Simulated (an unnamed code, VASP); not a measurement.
## WSe2 in VASP and in the unnamed code

```
W Se
1.0
     3.31794    0.00000    0.00000
    -1.65897    2.70101    0.00000
     0.00000    0.00000   16.65814
W Se
1 2
Direct
  0.00000 0.00000 0.00000
  0.33333 0.66667 0.09979
  0.33333 0.66667 0.90021
```

Change from the starting cell: strain -0.0600 x Voigt [0, 1, 0, 0, 0, 0], atoms carried along.

Alike in both runs: task single point; functional PBEsol; dispersion D3(BJ); k mesh 12 × 12 × 2; occupations gaussian, width 0.05 eV; no spin polarisation.

|  | VASP | unnamed code |
| --- | --- | --- |
| version | VASP 6.6.1 | unnamed code |
| potentials or method | VASP PAW PBE potentials, release 64 (W_sv, Se) | scalar-relativistic, plane waves, PAW |
| plane-wave cutoff (eV) | 520 | 420 |
| valence electrons in the cell | 26 | 46 |

The unnamed code gave:

* gap on the k mesh at the Fermi level (eV): 1.70
* least direct gap on the mesh (eV): 1.83
* rms of the force components (eV/Å): 0.353

**Question.** What did VASP give for the same quantities?

**Answer.** gap on the k mesh at the Fermi level (eV): 1.70; least direct gap on the mesh (eV): 1.83; rms of the force components (eV/Å): 0.380.

VASP's potentials were made for PBE, not for PBEsol. Atom by atom the forces differ by 0.034 eV/Å (rms over components). VASP's potentials hold 26 valence electrons a cell and the unnamed code's 46, so a difference there can come from the potentials and not from the codes.

Neither program's run includes spin-orbit coupling.

How long it took:

|  | VASP | unnamed code |
| --- | --- | --- |
| wall time | not given | 26 s |
| run on | 1 core | 1 thread |
| processor | AMD EPYC 9R45 (Zen 5) | Arm Neoverse V1 |
| launch command | `mpirun -np 1 vasp_std > vasp.out` | `dft run input.yaml --threads 1 --pin off --max-ram 2560MiB --backend cpu --events-out ev --progress --plain --runs-dir out` |

Each time is that of a single run on a host shared with other jobs, which can slow it. A time includes anything else that the run computed. The unnamed code was a development build.
